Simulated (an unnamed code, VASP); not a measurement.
AlHCl4: VASP beside the unnamed code

```
Al H Cl
1.0
     4.14681    0.00000    0.00000
     0.00000    4.14681    0.00000
     0.00000    0.00000    7.28829
Al H Cl
1 1 4
Direct
  0.00000 0.00000 0.00000
  0.50000 0.50000 0.50000
  0.50000 0.00000 0.00000
  0.00000 0.50000 0.00000
  0.00000 0.00000 0.27370
  0.00000 0.00000 0.72630
```

Change from the starting cell: species swapped into the AlTlF4 type (P4/mmm, No. 123).

Alike in both runs: task relaxation of cell and atoms; functional PBE; k mesh 4 × 4 × 4; occupations gaussian, width 0.1 eV; no spin polarisation.

|  | VASP | unnamed code |
| --- | --- | --- |
| version | VASP 6.6.1 | unnamed code |
| potentials or method | VASP PAW PBE potentials, release 64 (Al, H, Cl), cutoff 600 eV | scalar-relativistic, plane waves, PAW |
| valence electrons in the cell | 32 | 32 |

VASP gave:

* gap on the k mesh at the Fermi level, each at its own relaxed structure (eV): none
* relaxed volume (Å³/atom): 29.14
* relaxed cell length with the largest relative difference (Å): 7.781

Task: Estimate the unnamed code's values.

Result: gap on the k mesh at the Fermi level, each at its own relaxed structure (eV): none; relaxed volume (Å³/atom): 29.06; relaxed cell length with the largest relative difference (Å): 7.760.

A gap of «none» marks a metal or a gap that the smearing closes.

The k mesh is coarse, so the values compare programs but aren't converged. Noted on VASP's run: the volume moved by over 15 %.

Cost of the runs:

- unnamed code: 23 s of wall time on 1 thread of an Arm Neoverse V2, started by `dft run input.yaml --threads 1 --pin off --max-ram 2048MiB --backend cpu --events-out ev --progress --plain --runs-dir out`.

Each time is that of a single run on a shared host, so it is rough. The unnamed code's time covers its whole relaxation, of 7 steps. The unnamed code was a development build.
